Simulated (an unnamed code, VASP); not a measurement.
Two plane-wave programs on LiF

File POSCAR:

```
LiF
1.0
    2.5595330000      0.0000000000      0.0000000000
    0.0000000000      2.5595330000      0.0000000000
    0.0000000000      0.0000000000      2.5595330000
Li F
1 1
Direct
    0.0000000000      0.0000000000      0.0000000000
    0.5000000000      0.5000000000      0.5732555509
```

Contents of INCAR.step1:

```
  PREC = Accurate
  ENCUT = 1490
  ISMEAR = 0
  SIGMA = 0.05
  LREAL = F
  LASPH = T
  NELM = 120
  NBANDS = 12
  GGA = PE
  ALGO = Normal
  EDIFF = 1E-5
  LWAVE = T
  LCHARG = F
  GGA_COMPAT = F
```

File INCAR.step2:

```
  PREC = Accurate
  ENCUT = 1490
  EDIFF = 1E-6
  ISMEAR = 0
  SIGMA = 0.05
  LREAL = F
  LASPH = T
  NELM = 120
  ALGO = Normal
  ISIF = 2
  LWAVE = F
  LCHARG = F
  METAGGA = R2SCAN
  LMIXTAU = T
  NBANDS = 12
  ISTART = 1
  GGA_COMPAT = F
```

Contents of KPOINTS:

```
regular mesh
0
Gamma
  10 10 10
```

Input for the unnamed code:

```yaml
crystal:
  lattice:
    - [2.559533, 0.0, 0.0]
    - [0.0, 2.559533, 0.0]
    - [0.0, 0.0, 2.559533]
  atoms:
    - { symbol: Li, position: [0.0, 0.0, 0.0] }
    - { symbol: F, position: [0.5, 0.5, 0.5732555509] }
basis:
  ecutwfc: 500
kpoints:
  mp_grid: { grid: [10, 10, 10] }
hamiltonian:
  xc: r2scan
scf:
  occupations: { method: gaussian, width: 0.05 }
output:
  forces: true
  stress: true
  eigenvalues: true
```

Change from the starting cell: all F atoms moved +0.188 Å, as atom 2 along Cartesian [0 0 1].

Alike in both runs: task single point; functional r2SCAN; k mesh 10 × 10 × 10; occupations gaussian, width 0.05 eV; no spin polarisation.

```csv
,VASP,unnamed code
version,VASP 6.6.1,unnamed code
potentials or method,"VASP PAW PBE potentials, release 64 (Li_sv, F_h)","scalar-relativistic, plane waves, PAW"
plane-wave cutoff (eV),1490,500
valence electrons in the cell,10,10
```

The unnamed code gave:

| Item | Value |
| --- | --- |
| gap on the k mesh at the Fermi level (eV) | 8.42 |
| least direct gap on the mesh (eV) | 9.07 |
| pressure (GPa) | -2.7 |
| traceless stress, the component that is largest in VASP (GPa) | 0.77 |
| rms of the force components (eV/Å) | 0.042 |

**Question.** Estimate VASP's values.

**Answer.** gap on the k mesh at the Fermi level (eV): 8.59; least direct gap on the mesh (eV): 9.24; pressure (GPa): -3.9; traceless stress, the component that is largest in VASP (GPa): 0.80; rms of the force components (eV/Å): 0.051.

VASP's potentials were made for PBE, not for r2SCAN. Atom by atom the forces differ by 0.009 eV/Å (rms over components). With one functional, cell and mesh, what is left measures potentials, basis and numerics.

Time and hardware:

- unnamed code: 2 s of wall time on 1 thread (processor not recorded), started by `dft run input.yaml --threads 1 --pin off --max-ram 1228MiB --backend cpu --events-out ev --progress --plain --runs-dir out`.

Each run was timed once on a shared host, so it is rough. A time includes anything else that the run computed. The unnamed code was a development build.
